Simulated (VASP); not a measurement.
# HF in VASP: notebook

The runs below take HF through single point, with PBE.

All numbers are computed with VASP 6.6.1; they aren't measurements. Logs are shortened: lines on timing, memory, paths and dates and some standing lists are left out, and cuts for length are marked.

## 1. The cell of the first run

The cell holds a disordered packing, 20 atoms: a = 7.205 Å, b = 7.205 Å, c = 7.205 Å, α = 90.00°, β = 90.00°, γ = 90.00°.

## 2. Single point, PBE

INCAR reads:

```
SYSTEM = HF
  PREC = Accurate
  ENCUT = 520
  EDIFF = 1E-6
  ISMEAR = -1
  SIGMA = 0.02
  LREAL = Auto
  LASPH = .TRUE.
  NELM = 100
  ALGO = Normal
  ISIF = 2
  LWAVE = .FALSE.
  LCHARG = .FALSE.
  GGA = PE
  NBANDS = 56
```

KPOINTS reads:

```
regular mesh
0
G
  1 1 1
  0 0 0
```

POSCAR reads:

```
HF
1.0
    7.2048320000      0.0000000000      0.0000000000
    0.0000000000      7.2048320000      0.0000000000
    0.0000000000      0.0000000000      7.2048320000
F H
10 10
Direct
    0.1155764572     -0.0281417346      0.8709538491
    0.7798881737      0.2727597539      0.2803687815
    0.3297929193      0.7080624215      0.7926547034
    0.4370722415      0.9711698826      0.3908060056
    0.5337449333      0.1614789620      0.6532156216
    0.9716416231      0.9876002194      0.1772985247
    0.6614907878      0.7158900467      0.4309145711
    0.6134143536      0.4867279916      0.6823146398
    0.5243487275      0.4461147380      0.0864397367
    0.0988365532      0.6663140810      0.3181310473
    0.2001902085     -0.1312128373      0.8533498963
    0.8532671405      0.1704377760      0.2365000447
    0.4091162501      0.6250368873      0.8574546103
    0.5121767062      0.8584614065      0.4039760584
    0.4948657114      0.0942616200      0.5398586883
    1.0304217005      0.9835356265      0.0530723369
    0.6426817675      0.6171415649      0.5218112970
    0.5821899786      0.3548458043      0.6591858104
    0.6232914232      0.3836087252      0.1488137666
    0.0481074431      0.7833053643      0.2894501103
```

Potentials or basis: VASP PAW PBE potentials, release 64 (F, H).

Command:

```bash
$ cat potpaw_PBE.64/F/POTCAR potpaw_PBE.64/H/POTCAR > POTCAR
$ mpirun -np 1 vasp_gam > vasp.out
```

OUTCAR:

```text
SYSTEM = HF
   PREC = Accurate
   ENCUT = 520
   EDIFF = 1E-6
   ISMEAR = -1
   LREAL = Auto
   LASPH = .TRUE.
   NELM = 100
   ISIF = 2
   GGA = PE

 ion  position               nearest neighbor table
   1  0.116  0.972  0.871-  11 0.97
   2  0.780  0.273  0.280-  12 0.96
   3  0.330  0.708  0.793-  13 0.95
   4  0.437  0.971  0.391-  14 0.98
   5  0.534  0.161  0.653-  15 0.99
   6  0.972  0.988  0.177-  16 0.99
[... 12 lines left out ...]
  19  0.623  0.384  0.149-   9 0.96
  20  0.048  0.783  0.289-  10 0.94

  LATTYP: Found a simple cubic cell.
 ALAT       =     7.2048320000

  Lattice vectors:

 A1 = (   7.2048320000,   0.0000000000,   0.0000000000)
 A2 = (   0.0000000000,   7.2048320000,   0.0000000000)
 A3 = (   0.0000000000,   0.0000000000,   7.2048320000)

Analysis of symmetry for initial positions (statically):
=====================================================================
 Subroutine PRICEL returns:
 Original cell was already a primitive cell.

 Routine SETGRP: Setting up the symmetry group for a
 simple cubic supercell.

 Subroutine GETGRP returns: Found  1 space group operations
 (whereof  1 operations were pure point group operations)
 out of a pool of 48 trial point group operations.

The static configuration has the point symmetry C_1 .

Analysis of symmetry for dynamics (positions and initial velocities):
=====================================================================
 Subroutine PRICEL returns:
 Original cell was already a primitive cell.

 Routine SETGRP: Setting up the symmetry group for a
 simple cubic supercell.

 Subroutine GETGRP returns: Found  1 space group operations
 (whereof  1 operations were pure point group operations)
 out of a pool of 48 trial point group operations.

The dynamic configuration has the point symmetry C_1 .

 Subroutine INISYM returns: Found  1 space group operations
 (whereof  1 operations are pure point group operations),
 and found     1 'primitive' translations

----------------------------------------------------------------------------------------

                                     Primitive cell

  volume of cell :     374.0000

  direct lattice vectors                    reciprocal lattice vectors
     7.204832000  0.000000000  0.000000000     0.138795742  0.000000000  0.000000000
     0.000000000  7.204832000  0.000000000     0.000000000  0.138795742  0.000000000
     0.000000000  0.000000000  7.204832000     0.000000000  0.000000000  0.138795742

  length of vectors
     7.204832000  7.204832000  7.204832000     0.138795742  0.138795742  0.138795742

  position of ions in fractional coordinates (direct lattice)
     0.115576457  0.971858265  0.870953849
     0.779888174  0.272759754  0.280368782
     0.329792919  0.708062422  0.792654703
     0.437072241  0.971169883  0.390806006
     0.533744933  0.161478962  0.653215622
     0.971641623  0.987600219  0.177298525
[... 12 lines left out ...]
     0.623291423  0.383608725  0.148813767
     0.048107443  0.783305364  0.289450110

  ion indices of the primitive-cell ions
   primitive index   ion index
                 1           1
                 2           2
                 3           3
                 4           4
                 5           5
                 6           6
[... 12 lines left out ...]
                19          19
                20          20

----------------------------------------------------------------------------------------

 KPOINTS: regular mesh

Automatic generation of k-mesh.
 Grid dimensions read from file:
 generate k-points for:    1    1    1

 Generating k-lattice:

  Cartesian coordinates                     Fractional coordinates (reciprocal lattice)
     0.138795742  0.000000000  0.000000000     1.000000000  0.000000000  0.000000000
     0.000000000  0.138795742  0.000000000     0.000000000  1.000000000  0.000000000
     0.000000000  0.000000000  0.138795742     0.000000000  0.000000000  1.000000000

  Length of vectors
     0.138795742  0.138795742  0.138795742

  Shift w.r.t. Gamma in fractional coordinates (k-lattice)
     0.000000000  0.000000000  0.000000000

 Subroutine IBZKPT returns following result:
 ===========================================

 Found      1 irreducible k-points:

 Following reciprocal coordinates:
            Coordinates               Weight
  0.000000  0.000000  0.000000      1.000000
   k-points           NKPTS =      1   k-points in BZ     NKDIM =      1   number of bands    NBANDS=     56
   number of dos      NEDOS =    301   number of ions     NIONS =     20
   total plane-waves  NPLWV = 157464
   dimension x,y,z NGX =    54 NGY =   54 NGZ =   54
   dimension x,y,z NGXF=   108 NGYF=  108 NGZF=  108
   ions per type =              10  10
   NGX,Y,Z   is equivalent  to a cutoff of  12.46, 12.46, 12.46 a.u.
   NGXF,Y,Z  is equivalent  to a cutoff of  24.92, 24.92, 24.92 a.u.
 SYSTEM =  HF
   PREC   = accura    normal or accurate (medium, high low for compatibility)
   ISTART =      0    job   : 0-new  1-cont  2-samecut
   ICHARG =      2    charge: 1-file 2-atom 10-const
   ISPIN  =      1    spin polarized calculation?
   LNONCOLLINEAR =      F non collinear calculations
   LSORBIT =      F    spin-orbit coupling
   LASPH  =      T    aspherical Exc in radial PAW
   ENCUT  =  520.0 eV  38.22 Ry    6.18 a.u.  13.40 13.40 13.40*2*pi/ulx,y,z
   NELM   =    100;   NELMIN=  2; NELMDL= -5     # of ELM steps
   EDIFF  = 0.1E-05   stopping-criterion for ELM
   LREAL  =      T    real-space projection
   EDIFFG = 0.1E-04   stopping-criterion for IOM
   NSW    =      0    number of steps for IOM
   IBRION =     -1    ionic relax: 0-MD 1-quasi-New 2-CG
   NFREE  =      0    steps in history (QN), initial steepest desc. (CG)
   ISIF   =      2    stress and relaxation
   ISYM   =      2    0-nonsym 1-usesym 2-fastsym
   POTIM  = 0.5000    time-step for ionic-motion
   TEBEG  =    0.0;   TEEND  =   0.0 temperature during run
   PSTRESS=    0.0 pullay stress
   NELECT =      80.0000    total number of electrons
   NUPDOWN=      -1.0000    fix difference up-down
   EMIN   =  10.00;   EMAX   =-10.00  energy-range for DOS
   EFERMI =   0.00;   METHOD = LEGACY
   ISMEAR =    -1;   SIGMA  =   0.02  broadening in eV -4-tet -1-fermi 0-gaus
   EFERMI_NEDOS =   21; number of points for ismear=-14 and -15
   IALGO  =     38    algorithm
   IMIX   =      4    mixing-type and parameters
     AMIX     =   0.40;   BMIX     =  1.00
     AMIX_MAG =   1.60;   BMIX_MAG =  1.00
  volume/ion in A,a.u.               =      18.70       126.19
  Fermi-wavevector in a.u.,A,eV,Ry     =   0.979071  1.850176 13.042280  0.958581
  Thomas-Fermi vector in A             =   2.109896
   LORBIT       =      0    0 simple, 1 ext, 2 COOP (PROOUT), +10 PAW based schemes
   GGA     = PE    functional components
   LHFCALC =     F    Hartree Fock is set to
   AEXX    =    0.0000 exact exchange contribution
   IVDW    =     0    specifies the selected vdW correction
   LEPSILON=     F    determine dielectric tensor
   LRPA    =     F    only Hartree local field effects (RPA)
 non-spin polarized calculation
  energy-cutoff  :      520.00
  volume of cell :      374.00
 maximum number of plane-waves:      5030
 NGX is ok and might be reduce to    54

 number of electron      80.0000071 magnetization

 Free energy of the ion-electron system (eV)
  ---------------------------------------------------
  ext. energy  EPLUGINS =         0.00000000
  ---------------------------------------------------
  free energy    TOTEN  =       -82.56941337 eV

  energy without entropy =      -82.56941337  energy(sigma->0) =      -82.56941337

 E-fermi :  -6.2277     XC(G=0):  -5.2040

 val. band max:       -6.7882199546   @ k =   0.0000   0.0000   0.0000
 cond. band min:      -0.1811954336   @ k =   0.0000   0.0000   0.0000
 fundamental gap:      6.6070245209
 Fermi energy:        -6.2276745074

 k-point     1 :       0.0000    0.0000    0.0000
  band No.  band energies     occupation
      1     -29.3855      2.00000
      2     -29.0578      2.00000
      3     -29.0051      2.00000
      4     -28.6236      2.00000
      5     -28.4956      2.00000
      6     -28.4011      2.00000
[... 44 lines left out ...]
     51       5.4456      0.00000
     52       5.5358      0.00000
 [bands above 52 left out]

------------------------ aborting loop because EDIFF is reached ----------------------------------------

  FORCE on cell =-STRESS in cart. coord.  units (eV):
  Direction    XX          YY          ZZ          XY          YZ          ZX
  --------------------------------------------------------------------------------------
  -------------------------------------------------------------------------------------
  Total       -0.7039141     -0.2828956     -0.6156253      0.0054530      0.2716650     -0.3848415
  in kB       -3.0154953     -1.2118955     -2.6372753      0.0233599      1.1637850     -1.6486211
  external PRESSURE =      -2.2882220 kB  Pullay stress =       0.0000000 kB

 VOLUME and BASIS-vectors are now :
 -----------------------------------------------------------------------------
  energy-cutoff  :      520.00
  volume of cell :      374.00
      direct lattice vectors                 reciprocal lattice vectors
     7.204832000  0.000000000  0.000000000     0.138795742  0.000000000  0.000000000
     0.000000000  7.204832000  0.000000000     0.000000000  0.138795742  0.000000000
     0.000000000  0.000000000  7.204832000     0.000000000  0.000000000  0.138795742

 POSITION                                       TOTAL-FORCE (eV/Angst)
 -----------------------------------------------------------------------------------
      0.83271      7.00208      6.27508        -0.109834      0.121305      0.113088
      5.61896      1.96519      2.02001        -0.149211      0.126133     -0.012437
      2.37610      5.10147      5.71094        -0.092054      0.099631     -0.024114
      3.14903      6.99712      2.81569        -0.099274      0.196023      0.034315
      3.84554      1.16343      4.70631         0.015771      0.078794      0.103026
      7.00051      7.11549      1.27741        -0.083052      0.099026      0.064371
[... 12 lines left out ...]
      4.49071      2.76384      1.07218         0.115960     -0.048862      0.052425
      0.34661      5.64358      2.08544        -0.177474      0.267292     -0.055754
 -----------------------------------------------------------------------------------
    total drift:                                0.002652     -0.004742      0.002187

  FREE ENERGIE OF THE ION-ELECTRON SYSTEM (eV)
  ---------------------------------------------------
  free  energy   TOTEN  =       -82.5694133665 eV

  energy  without entropy=      -82.5694133665  energy(sigma->0) =      -82.56941337
```

Wall time 44 s (1 thread of Intel Xeon Platinum 8259CL at 2.50GHz (Skylake/Cascade Lake), shared host); peak memory 0.34 GiB.

Results:

```
Free energy   : -82.5694 eV
Pressure      : -0.2 GPa
Largest force : 0.379 eV/Å
```

Forces in eV/Å, atoms in the order of the input:
```
F   -0.110  0.121  0.113
F   -0.149  0.126 -0.012
F   -0.092  0.100 -0.024
F   -0.099  0.196  0.034
F    0.016  0.079  0.103
F   -0.083  0.099  0.064
F   -0.081  0.191 -0.203
F    0.070  0.138 -0.128
F   -0.160  0.116 -0.138
F    0.198 -0.311  0.090
H    0.161 -0.195 -0.048
H    0.099 -0.137 -0.048
H    0.110 -0.119  0.163
H    0.247 -0.244  0.011
H   -0.060 -0.077 -0.102
H    0.052  0.005 -0.114
H   -0.037 -0.151  0.235
H   -0.019 -0.154  0.007
H    0.116 -0.049  0.052
H   -0.177  0.267 -0.056
```

Stress tensor (GPa, compression positive):
```
-0.30  0.00 -0.16
 0.00 -0.12  0.12
-0.16  0.12 -0.26
```

Caveat: the k points lie up to 0.87 Å⁻¹ apart, too coarse for converged energies, forces and pressures.

## 3. Single point, PBE

INCAR reads:

```
PREC     = Accurate       # precision mode
ENCUT    = 520            # plane-wave cutoff, eV
EDIFF    = 1E-6           # SCF threshold, eV
ISMEAR   = -1             # smearing method
SIGMA    = 0.02           # smearing width, eV
LREAL    = Auto         
LASPH    = True           # aspherical terms in the spheres
NELM     = 80             # most SCF steps
ALGO     = Normal         # electronic algorithm
ISIF     = 2              # what is computed and relaxed
LWAVE    = False          # write WAVECAR
LCHARG   = True           # write CHGCAR
GGA      = PE             # functional
LELF     = True           # ELF
LVHAR    = True         
NBANDS   = 56             # bands
```

KPOINTS reads:

```
regular mesh
0
Gamma
  1 1 1
```

POSCAR reads:

```
HF
1.0
    7.2048320000      0.0000000000      0.0000000000
    0.0000000000      7.2048320000      0.0000000000
    0.0000000000      0.0000000000      7.2048320000
F H
10 10
Direct
    0.0896898082     -0.0203613353      0.8486804411
    0.7858614885      0.2702214292      0.2823105383
    0.2878623679      0.6986977628      0.8012816954
    0.4466308167      0.9875317009      0.4207592904
    0.5297833454      0.2080131778      0.6686068461
    0.9645054874      0.9697380869      0.1592542338
    0.6480928355      0.7264569111      0.4203984215
    0.6411530484      0.5271184672      0.7123136251
    0.5606792775      0.4542368233      0.0731037171
    0.1068588414      0.6214718123      0.3120822248
    0.1738277867     -0.1260265333      0.8403249375
    0.8537048470      0.1567003922      0.2575077393
    0.3734021834      0.6320896865      0.8688335828
    0.5250642902      0.8807283778      0.4158736803
    0.4868399430      0.1362974182      0.5622199102
    0.9950127914      0.9761504501      0.0257466101
    0.6429712726      0.6367948621      0.5193875444
    0.5933240359      0.4093086418      0.6807653530
    0.6309932001      0.3553032187      0.1234726917
    0.0538666273      0.7365612411      0.2907631989
```

Potentials or basis: VASP PAW PBE potentials, release 64 (F, H).

Command:

```bash
$ cat potpaw_PBE.64/F/POTCAR potpaw_PBE.64/H/POTCAR > POTCAR
$ mpirun -np 1 vasp_gam > vasp.out
```

Run time: 44 s. Hardware: 1 thread of Intel Xeon Platinum 8259CL at 2.50GHz (Skylake/Cascade Lake), shared host; peak memory 0.34 GiB.

The run converged. Its results:

| Property | Result |
| --- | --- |
| Free energy | -82.1526 eV |
| Pressure | 0.6 GPa |
| Largest force | 1.817 eV/Å |

Forces on the atoms (eV/Å):
```
F    0.048 -0.101 -0.125
F    0.183 -0.597 -0.069
F   -1.064  0.768 -0.927
F   -1.060  1.360 -0.095
F   -0.088  0.172  0.186
F   -0.323  0.057  0.302
F    0.333 -0.047 -0.467
F    0.428  1.584 -0.314
F   -0.471  0.224 -0.253
F    0.465 -0.861  0.191
H   -0.067  0.057 -0.047
H   -0.126  0.337 -0.153
H    1.213 -0.879  1.028
H    0.664 -0.959  0.146
H    0.137 -0.307 -0.174
H    0.276  0.027  0.158
H    0.043 -0.176  0.645
H   -0.427 -1.600 -0.117
H    0.323 -0.030  0.353
H   -0.489  0.973 -0.268
```

Stress tensor (GPa, compression positive):
```
 0.39 -0.35  0.12
-0.35  1.10 -0.18
 0.12 -0.18  0.21
```

Levels at points of the mesh, in eV from the Fermi level:
```csv
k point,band 36,band 37,band 38,band 39,band 40,band 41,band 42,band 43,band 44,band 45
"(0.00, 0.00, 0.00)",-1.43,-0.69,-0.67,-0.64,-0.59,6.12,8.69,9.01,9.28,9.51
```

Caveat: the k points lie up to 0.87 Å⁻¹ apart, too coarse for converged energies, forces and pressures.
